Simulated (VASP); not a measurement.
Here is a VASP 6.6.1 calculation.

The input INCAR:

```
SYSTEM = Ca3H4
  PREC = Accurate
  ENCUT = 520
  EDIFF = 1E-6
  ISMEAR = 0
  SIGMA = 0.1
  LREAL = .False.
  LASPH = .True.
  NELM = 60
  ALGO = Fast
  ISIF = 2
  LWAVE = .False.
  LCHARG = .False.
  GGA = PE
  NBANDS = 26
```

File KPOINTS:

```
Automatic mesh
0
Gamma
  10 10 10
  0 0 0
```

Contents of POSCAR:

```
Ca3H4
1.0
   -3.0388243205      3.0388243205      3.0388243205
    3.0388243205     -3.0388243205      3.0388243205
    3.0388243205      3.0388243205     -3.0388243205
Ca H
3 4
Direct
    0.0000000000      0.5000000000      0.5000000000
    0.5000000000      0.0000000000      0.5000000000
    0.5000000000      0.5000000000      0.0000000000
    0.5000000000      0.5000000000      0.5000000000
    0.0000000000      0.0000000000      0.5000000000
    0.0000000000      0.5000000000      0.0000000000
    0.5000000000      0.0000000000      0.0000000000
```

Potentials or basis: VASP PAW PBE potentials, release 64 (Ca_sv, H).

Run with:

```console
$ cat potpaw_PBE.64/Ca_sv/POTCAR potpaw_PBE.64/H/POTCAR > POTCAR
$ mpirun -np 1 vasp_std > vasp.out
```

(1) Estimate the pressure.

(2) Predict the band gap on the k mesh.

Answers

(1) 0.0 GPa.

(2) zero (bands 17 and 18 overlap by 2.51 eV).

The PBE single point behind this (7 atoms in its input) took 5.2 min of wall time on one MPI rank of virtual AMD Turin. The host was shared with other jobs.
